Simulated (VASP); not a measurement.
A run of VASP 6.6.1 is set up as follows.

INCAR

```
SYSTEM = CrN
ALGO     = Normal         ! electronic algorithm
DIPOL    = 0.5 0.5 0.294
EDIFF    = 1E-6           ! SCF threshold, eV
ENCUT    = 520            ! plane-wave cutoff, eV
GGA      = PE             ! functional
IDIPOL   = 3            
ISIF     = 2              ! what is computed and relaxed
ISMEAR   = 0              ! smearing method
ISPIN    = 2              ! spin polarisation
LASPH    = .TRUE.         ! aspherical terms in the spheres
LCHARG   = .FALSE.        ! write CHGCAR
LDIPOL   = .TRUE.       
LMAXMIX  = 4              ! l up to which the mixer works
LORBIT   = 11             ! projections on sites
LREAL    = .FALSE.        ! projectors in reciprocal space
LWAVE    = .FALSE.        ! write WAVECAR
MAGMOM   = 2.16 -0.12     ! initial moments
NBANDS   = 20             ! bands
NELM     = 150            ! most SCF steps
PREC     = Accurate       ! precision mode
SIGMA    = 0.1            ! smearing width, eV
```

File KPOINTS:

```
k-points
0
G
  20 20 1
  0 0 0
```

Contents of POSCAR:

```
CrN
1.0
    2.7241243030      0.0000000000      0.0000000000
    0.0000000000      2.7241243030      0.0000000000
    0.0000000000      0.0000000000     23.8000000000
Cr N
1 1
Direct
    0.5000000000      0.5000000000      0.2941176471
    0.0000000000      0.0000000000      0.2941176471
```

Potentials or basis: VASP PAW PBE potentials, release 64 (Cr_pv, N).

The run is started by

```console
$ cat potpaw_PBE.64/Cr_pv/POTCAR potpaw_PBE.64/N/POTCAR > POTCAR
$ mpirun -np 1 vasp_std > vasp.out
```

What does it give for the net moment?

2.44 μB per cell.

What does it give for the site moments?

Cr +2.34; N -0.12 μB.

Run time: the PBE single point behind this (2 atoms in its input) took 26 min on one MPI rank of Intel Xeon 8259CL. The host was shared with other jobs, which can slow a run.
